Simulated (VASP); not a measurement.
# Mn (Im-3m) in VASP: notebook

Mn is run at these levels: PBE; tasks: single point, relaxation of cell and atoms.

Everything below comes from runs of VASP 6.6.1. Logs are shortened: lines on timing, memory, paths and dates and some standing lists are left out, and cuts for length are marked.

**1. The cell of the first run**

Symmetry: Im-3m, No. 229, cubic system. The conventional cell has a = 3.081 Å, b = 3.081 Å, c = 3.081 Å, α = 90.00°, β = 90.00°, γ = 90.00°. Mn (site symmetry m-3m) has 14 Mn at 2.67 to 3.08 Å within 3.5 Å.

This isn't the form of Mn at room conditions, which is a 58-atom cubic cell.

**2. Single point, PBE, collinear spin, ferromagnetic start**

Contents of INCAR:

```
SYSTEM = Mn
ALGO     = Normal         ! electronic algorithm
EDIFF    = 1E-7           ! SCF threshold, eV
ENCUT    = 520            ! plane-wave cutoff, eV
GGA      = PE             ! functional
ISIF     = 2              ! what is computed and relaxed
ISMEAR   = 0              ! smearing method
ISPIN    = 2              ! spin polarisation
LASPH    = .True.         ! aspherical terms in the spheres
LCHARG   = .False.        ! write CHGCAR
LMAXMIX  = 4              ! l up to which the mixer works
LORBIT   = 11             ! projections on sites
LREAL    = .False.        ! projectors in reciprocal space
LWAVE    = .False.        ! write WAVECAR
MAGMOM   = 0.94           ! initial moments
NBANDS   = 16             ! bands
NELM     = 150            ! most SCF steps
PREC     = Accurate       ! precision mode
SIGMA    = 0.1            ! smearing width, eV
```

Contents of KPOINTS:

```
k-points
0
Gamma
  20 20 20
  0 0 0
```

Contents of POSCAR:

```
Mn
1.0
   -1.5405000000      1.5405000000      1.5405000000
    1.5405000000     -1.5405000000      1.5405000000
    1.5405000000      1.5405000000     -1.5405000000
Mn
1
Direct
    0.0000000000      0.0000000000      0.0000000000
```

Potentials or basis: VASP PAW PBE potentials, release 64 (Mn_pv).

Command:

```
$ cat potpaw_PBE.64/Mn_pv/POTCAR > POTCAR
$ mpirun -np 1 vasp_std > vasp.out
```

OUTCAR:

```text
SYSTEM = Mn
   EDIFF = 1E-7
   ENCUT = 520
   GGA = PE
   ISIF = 2
   ISMEAR = 0
   ISPIN = 2
   LASPH = .True.
   LORBIT = 11
   LREAL = .False.
   NELM = 150
   PREC = Accurate

 ion  position               nearest neighbor table
   1  0.000  0.000  0.000-

  LATTYP: Found a body centered cubic cell.
 ALAT       =     3.0810000000

  Lattice vectors:

 A1 = (  -1.5405000000,   1.5405000000,   1.5405000000)
 A2 = (   1.5405000000,  -1.5405000000,   1.5405000000)
 A3 = (   1.5405000000,   1.5405000000,  -1.5405000000)

Analysis of symmetry for initial positions (statically):
=====================================================================
 Subroutine PRICEL returns:
 Original cell was already a primitive cell.

 Routine SETGRP: Setting up the symmetry group for a
 body centered cubic supercell.

 Subroutine GETGRP returns: Found 48 space group operations
 (whereof 48 operations were pure point group operations)
 out of a pool of 48 trial point group operations.

The static configuration has the point symmetry O_h .

Analysis of symmetry for dynamics (positions and initial velocities):
=====================================================================
 Subroutine PRICEL returns:
 Original cell was already a primitive cell.

 Routine SETGRP: Setting up the symmetry group for a
 body centered cubic supercell.

 Subroutine GETGRP returns: Found 48 space group operations
 (whereof 48 operations were pure point group operations)
 out of a pool of 48 trial point group operations.

The dynamic configuration has the point symmetry O_h .

Analysis of structural, dynamic, and magnetic symmetry:
=====================================================================
 Subroutine PRICEL returns:
 Original cell was already a primitive cell.

 Routine SETGRP: Setting up the symmetry group for a
 body centered cubic supercell.

 Subroutine GETGRP returns: Found 48 space group operations
 (whereof 48 operations were pure point group operations)
 out of a pool of 48 trial point group operations.

The overall configuration has the point symmetry O_h .

 Subroutine INISYM returns: Found 48 space group operations
 (whereof 48 operations are pure point group operations),
 and found     1 'primitive' translations

[... 103 lines left out ...]
   NELECT =      13.0000    total number of electrons
   NUPDOWN=      -1.0000    fix difference up-down
   EMIN   =  10.00;   EMAX   =-10.00  energy-range for DOS
   EFERMI =   0.00;   METHOD = LEGACY
   ISMEAR =     0;   SIGMA  =   0.10  broadening in eV -4-tet -1-fermi 0-gaus
   EFERMI_NEDOS =   21; number of points for ismear=-14 and -15
   IALGO  =     38    algorithm
   IMIX   =      4    mixing-type and parameters
     AMIX     =   0.40;   BMIX     =  1.00
     AMIX_MAG =   1.60;   BMIX_MAG =  1.00
  volume/ion in A,a.u.               =      14.62        98.68
  Fermi-wavevector in a.u.,A,eV,Ry     =   1.574131  2.974677 33.713725  2.477889
  Thomas-Fermi vector in A             =   2.675311
   LORBIT       =     11    0 simple, 1 ext, 2 COOP (PROOUT), +10 PAW based schemes
   GGA     = PE    functional components
   LHFCALC =     F    Hartree Fock is set to
   AEXX    =    0.0000 exact exchange contribution
   IVDW    =     0    specifies the selected vdW correction
   LEPSILON=     F    determine dielectric tensor
   LRPA    =     F    only Hartree local field effects (RPA)
 spin polarized calculation
 Gauss-broadening in eV      SIGMA  =   0.10
  energy-cutoff  :      520.00
  volume of cell :       14.62
 maximum number of plane-waves:       420
   NGX =  9   NGY =  9   NGZ =  9

 number of electron      12.9999990 magnetization       1.4161249

 Free energy of the ion-electron system (eV)
  ---------------------------------------------------
  ext. energy  EPLUGINS =         0.00000000
  ---------------------------------------------------
  free energy    TOTEN  =        -8.30890110 eV

  energy without entropy =       -8.29112145  energy(sigma->0) =       -8.30001127

 E-fermi :   6.6274     XC(G=0): -12.2321

 val. band max:        6.6265320377   @ k =   0.2500   0.2000   0.1500
 cond. band min:       6.6278433701   @ k =   0.2000   0.1500   0.0000
 fundamental gap:      0.0013113324
 Fermi energy:         6.6274219492

 spin component 1

 k-point     1 :       0.0000    0.0000    0.0000
  band No.  band energies     occupation
      1     -41.6462      1.00000
      2     -41.6462      1.00000
      3     -41.6462      1.00000
      4      -0.2508      1.00000
      5       5.4837      1.00000
      6       5.4837      1.00000
[... 435 lines left out ...]
      5       4.8876      1.00000
      6       5.1698      1.00000
[... 8 lines left out ...]
     15      33.0775      0.00000
     16      37.3085      0.00000

 [... further k-points ...]

 spin component 2

 k-point     1 :       0.0000    0.0000    0.0000
  band No.  band energies     occupation
      1     -40.0401      1.00000
      2     -40.0401      1.00000
      3     -40.0401      1.00000
      4      -0.1292      1.00000
      5       6.6018      0.64142
      6       6.6018      0.64141
[... 435 lines left out ...]
      5       5.9293      1.00000
      6       6.1763      1.00000
[... 8 lines left out ...]
     15      33.3005      0.00000
     16      38.0914      0.00000

 [... further k-points ...]

------------------------ aborting loop because EDIFF is reached ----------------------------------------

  FORCE on cell =-STRESS in cart. coord.  units (eV):
  Direction    XX          YY          ZZ          XY          YZ          ZX
  --------------------------------------------------------------------------------------
  -------------------------------------------------------------------------------------
  Total       -3.2171549     -3.2171549     -3.2171549      0.0000000      0.0000000      0.0000000
  in kB     -352.4824115   -352.4824115   -352.4824115      0.0000000      0.0000000      0.0000000
  external PRESSURE =    -352.4824115 kB  Pullay stress =       0.0000000 kB

 VOLUME and BASIS-vectors are now :
 -----------------------------------------------------------------------------
  energy-cutoff  :      520.00
  volume of cell :       14.62
      direct lattice vectors                 reciprocal lattice vectors
    -1.540500000  1.540500000  1.540500000     0.000000000  0.324569945  0.324569945
     1.540500000 -1.540500000  1.540500000     0.324569945  0.000000000  0.324569945
     1.540500000  1.540500000 -1.540500000     0.324569945  0.324569945  0.000000000

 POSITION                                       TOTAL-FORCE (eV/Angst)
 -----------------------------------------------------------------------------------
      0.00000      0.00000      0.00000        -0.000000     -0.000000      0.000000
 -----------------------------------------------------------------------------------
    total drift:                                0.000000     -0.000000      0.000000

  FREE ENERGIE OF THE ION-ELECTRON SYSTEM (eV)
  ---------------------------------------------------
  free  energy   TOTEN  =        -8.3089010985 eV

  energy  without entropy=       -8.2911214476  energy(sigma->0) =       -8.30001127

 total charge

# of ion       s       p       d       tot
------------------------------------------
    1        0.321   6.232   4.979  11.531

 magnetization (x)

# of ion       s       p       d       tot
------------------------------------------
    1       -0.007  -0.018   1.463   1.437
```

OSZICAR:

```text
N       E                     dE             d eps       ncg     rms          rms(c)
DAV:   1     0.891961425132E+02    0.89196E+02   -0.71543E+03 16576   0.971E+02
DAV:   2    -0.783599175904E+01   -0.97032E+02   -0.92266E+02 17856   0.265E+02
DAV:   3    -0.100120754232E+02   -0.21761E+01   -0.21681E+01 19344   0.429E+01
DAV:   4    -0.100243138982E+02   -0.12238E-01   -0.12238E-01 20000   0.320E+00
DAV:   5    -0.100244494400E+02   -0.13554E-03   -0.13554E-03 19728   0.328E-01    0.108E+01
DAV:   6    -0.848132188631E+01    0.15431E+01   -0.42622E+00 21816   0.358E+01    0.564E+00
DAV:   7    -0.830449377989E+01    0.17683E+00   -0.47286E-01 20960   0.106E+01    0.154E+00
DAV:   8    -0.830998742500E+01   -0.54936E-02   -0.18268E-02 20224   0.995E-01    0.884E-01
DAV:   9    -0.830897911163E+01    0.10083E-02   -0.59738E-03 22288   0.650E-01    0.380E-01
DAV:  10    -0.830882089411E+01    0.15822E-03   -0.63727E-04 21192   0.340E-01    0.208E-01
DAV:  11    -0.830889132157E+01   -0.70427E-04   -0.17796E-04 20816   0.133E-01    0.348E-02
DAV:  12    -0.830890017753E+01   -0.88560E-05   -0.12400E-05 19808   0.377E-02    0.134E-02
DAV:  13    -0.830890030866E+01   -0.13114E-06   -0.14215E-07 19688   0.516E-03    0.951E-03
DAV:  14    -0.830890082540E+01   -0.51674E-06   -0.15740E-07 21776   0.584E-03    0.731E-03
DAV:  15    -0.830890097132E+01   -0.14591E-06   -0.25096E-07 22184   0.645E-03    0.333E-03
DAV:  16    -0.830890116715E+01   -0.19583E-06   -0.53072E-08 15128   0.286E-03    0.127E-03
DAV:  17    -0.830890109849E+01    0.68655E-07   -0.12073E-08 11328   0.142E-03
   1 F= -.83089011E+01 E0= -.83000113E+01  d E =-.177797E-01  mag=     1.4158
```

Wall time 1.8 min (1 thread of Oxide Virtual Turin-like, shared host); peak memory 0.16 GiB.

Results:

- Free energy: -8.3089 eV
- Pressure: -35.2 GPa
- Net moment: 1.42 μB per cell
- Site moments: Mn +1.44 μB
- Valence electrons inside the program's atomic spheres: Mn 11.53

Levels at points of the mesh, in eV from the Fermi level:
Spin up:
```csv
k point,band 4,band 5,band 6,band 7,band 8,band 9,band 10,band 11
"(0.00, 0.00, 0.00)",-6.88,-1.14,-1.14,-1.14,-0.17,-0.17,21.55,21.55
"(0.50, 0.00, 0.00)",-3.44,-2.04,-0.12,-0.02,0.78,1.06,6.43,15.92
"(0.50, 0.50, 0.50)",-3.26,-3.26,0.84,0.84,0.84,8.63,8.63,8.63
```
Spin down:
```
           k point  band 2  band 3  band 4  band 5  band 6  band 7  band 8  band 9  band 10  band 11
(0.00, 0.00, 0.00)  -46.67  -46.67   -6.76   -0.03   -0.03   -0.03    1.65    1.65    21.39    21.39
(0.50, 0.00, 0.00)  -46.76  -46.67   -2.65   -1.03    0.85    1.51    1.84    2.35     7.28    15.99
(0.50, 0.50, 0.50)  -46.87  -46.87   -2.02   -2.02    2.12    2.12    2.12    8.79     8.79     8.79
```

Caveat: the cell stands under tension.

**3. Relaxation of cell and atoms, PBE, collinear spin, ferromagnetic start**

This run uses another cell than the first one, of 10.84 Å³/atom.

Contents of INCAR:

```
SYSTEM = Mn
PREC = Accurate
ENCUT = 600
EDIFF = 1E-6
ISMEAR = 0
SIGMA = 0.1
LREAL = .False.
LASPH = .True.
NELM = 150
ALGO = Normal
ISIF = 3
LWAVE = .False.
LCHARG = .False.
ISPIN = 2
MAGMOM = 0.55
LORBIT = 11
LMAXMIX = 4
GGA = PE
IBRION = 2
NSW = 100
EDIFFG = -0.005
```

Contents of KPOINTS:

```
Automatic mesh
0
Gamma
  20 20 20
  0 0 0
```

Contents of POSCAR:

```
Mn
1.0
   -1.3940510664      1.3940510664      1.3940510664
    1.3940510664     -1.3940510664      1.3940510664
    1.3940510664      1.3940510664     -1.3940510664
Mn
1
Direct
    0.0000000000      0.0000000000      0.0000000000
```

Potentials or basis: VASP PAW PBE potentials, release 64 (Mn_pv).

Command:

```
$ cat potpaw_PBE.64/Mn_pv/POTCAR > POTCAR
$ mpirun -np 1 vasp_std > vasp.out
```

OUTCAR:

```text
SYSTEM = Mn
   PREC = Accurate
   ENCUT = 600
   EDIFF = 1E-6
   ISMEAR = 0
   LREAL = .False.
   LASPH = .True.
   NELM = 150
   ISIF = 3
   ISPIN = 2
   LORBIT = 11
   GGA = PE
   IBRION = 2
   NSW = 100
   EDIFFG = -0.005

 ion  position               nearest neighbor table
   1  0.000  0.000  0.000-

  LATTYP: Found a body centered cubic cell.
 ALAT       =     2.7881021328

  Lattice vectors:

 A1 = (  -1.3940510664,   1.3940510664,   1.3940510664)
 A2 = (   1.3940510664,  -1.3940510664,   1.3940510664)
 A3 = (   1.3940510664,   1.3940510664,  -1.3940510664)

Analysis of symmetry for initial positions (statically):
=====================================================================
 Subroutine PRICEL returns:
 Original cell was already a primitive cell.

 Routine SETGRP: Setting up the symmetry group for a
 body centered cubic supercell.

 Subroutine GETGRP returns: Found 48 space group operations
 (whereof 48 operations were pure point group operations)
 out of a pool of 48 trial point group operations.

The static configuration has the point symmetry O_h .

Analysis of symmetry for dynamics (positions and initial velocities):
=====================================================================
 Subroutine PRICEL returns:
 Original cell was already a primitive cell.

 Routine SETGRP: Setting up the symmetry group for a
 body centered cubic supercell.

 Subroutine GETGRP returns: Found 48 space group operations
 (whereof 48 operations were pure point group operations)
 out of a pool of 48 trial point group operations.

The dynamic configuration has the point symmetry O_h .

Analysis of structural, dynamic, and magnetic symmetry:
=====================================================================
 Subroutine PRICEL returns:
 Original cell was already a primitive cell.

 Routine SETGRP: Setting up the symmetry group for a
 body centered cubic supercell.

 Subroutine GETGRP returns: Found 48 space group operations
 (whereof 48 operations were pure point group operations)
 out of a pool of 48 trial point group operations.
[... 139 lines left out ...]

 number of electron      13.0000005 magnetization       0.8453659

 Free energy of the ion-electron system (eV)
  ---------------------------------------------------
  ext. energy  EPLUGINS =         0.00000000
  ---------------------------------------------------
  free energy    TOTEN  =        -8.85600322 eV

  energy without entropy =       -8.84545401  energy(sigma->0) =       -8.85072862

------------------------ aborting loop because EDIFF is reached ----------------------------------------

  FORCE on cell =-STRESS in cart. coord.  units (eV):
  Direction    XX          YY          ZZ          XY          YZ          ZX
  --------------------------------------------------------------------------------------
  -------------------------------------------------------------------------------------
  Total        0.1573607      0.1573607      0.1573607     -0.0000000     -0.0000000      0.0000000
  in kB       23.2654147     23.2654147     23.2654147     -0.0000000     -0.0000000      0.0000000
  external PRESSURE =      23.2654147 kB  Pullay stress =       0.0000000 kB
[... 57 lines left out ...]
--------------------------------------- Ionic step        3  -------------------------------------------

 number of electron      13.0000010 magnetization       0.8661355

 Free energy of the ion-electron system (eV)
  ---------------------------------------------------
  ext. energy  EPLUGINS =         0.00000000
  ---------------------------------------------------
  free energy    TOTEN  =        -8.85671753 eV

  energy without entropy =       -8.84606840  energy(sigma->0) =       -8.85139297

 E-fermi :  10.5151     XC(G=0): -13.9098

 val. band max:       10.5142215661   @ k =   0.1500   0.1000   0.0500
 cond. band min:      10.5153468579   @ k =  -0.2500   0.3000   0.1000
 fundamental gap:      0.0011252918
 Fermi energy:        10.5150751996

 spin component 1

 k-point     1 :       0.0000    0.0000    0.0000
  band No.  band energies     occupation
      1     -37.8392      1.00000
      2     -37.8392      1.00000
      3     -37.8392      1.00000
      4       1.9644      1.00000
      5       8.7192      1.00000
      6       8.7192      1.00000
      7       8.7192      1.00000
      8      10.4480      0.82853
      9      10.4480      0.82851
     10      34.1863      0.00000
[... 287 lines left out ...]
 k-point    24 :       0.2500    0.1000   -0.0000
  band No.  band energies     occupation
      1     -38.3172      1.00000
      2     -37.9962      1.00000
      3     -37.8652      1.00000
      4       5.2198      1.00000
      5       7.7891      1.00000
      6       8.3084      1.00000
      7      10.1589      1.00000
      8      10.7027      0.00398
      9      11.1812      0.00000
     10      25.2642      0.00000

 [... further k-points ...]

 spin component 2

 k-point     1 :       0.0000    0.0000    0.0000
  band No.  band energies     occupation
      1     -36.8527      1.00000
      2     -36.8527      1.00000
      3     -36.8527      1.00000
      4       2.0882      1.00000
      5       9.4413      1.00000
      6       9.4413      1.00000
      7       9.4413      1.00000
      8      11.5294      0.00000
      9      11.5294      0.00000
     10      34.1523      0.00000
[... 327 lines left out ...]
  FREE ENERGIE OF THE ION-ELECTRON SYSTEM (eV)
  ---------------------------------------------------
  free  energy   TOTEN  =        -8.8567175331 eV

  energy  without entropy=       -8.8460684029  energy(sigma->0) =       -8.85139297

 reached required accuracy - stopping structural energy minimisation

 total charge

# of ion       s       p       d       tot
------------------------------------------
    1        0.411   6.397   5.134  11.942

 magnetization (x)

# of ion       s       p       d       tot
------------------------------------------
    1       -0.004  -0.013   0.883   0.865
```

CONTCAR:

```text
Mn
   1.00000000000000
    -1.3983231161668876    1.3983231161668876    1.3983231161668876
     1.3983231161668876   -1.3983231161668876    1.3983231161668876
     1.3983231161668876    1.3983231161668876   -1.3983231161668876
  Mn
     1
Direct
     0.0000000000000000    0.0000000000000000    0.0000000000000000

  0.00000000E+00  0.00000000E+00  0.00000000E+00
```

It took 2.8 min on 1 thread of Oxide Virtual Turin-like, shared host; peak memory 0.15 GiB.

What came out:

| Property | Result |
| --- | --- |
| Free energy | -8.8567 eV |
| Relaxed volume | 10.94 Å³/atom |
| Relaxed cell | a = 2.422 Å, b = 2.422 Å, c = 2.422 Å, α = 109.47°, β = 109.47°, γ = 109.47° |
| Space group after relaxing (to 0.1 Å) | Im-3m (No. 229) |
| Energy gained by relaxing | 0.7 meV/atom |
| Ionic steps | 3 |
| Pressure after relaxing | 0.0 GPa |
| Net moment | 0.87 μB per cell |
| Site moments | Mn +0.86 μB |
| Valence electrons inside the program's atomic spheres | Mn 11.94 |

The path:
```csv
step,energy change (eV),largest force (eV/Å),pressure (GPa),volume (Å³)
1,0.0000,0.0000,2.33,10.84
2,0.0008,0.0000,-3.18,11.09
3,-0.0007,0.0000,-0.03,10.94
```

Final structure:
```
Mn
1.0
    -1.39832    1.39832    1.39832
     1.39832   -1.39832    1.39832
     1.39832    1.39832   -1.39832
Mn
1
Direct
  0.00000 0.00000 0.00000
```
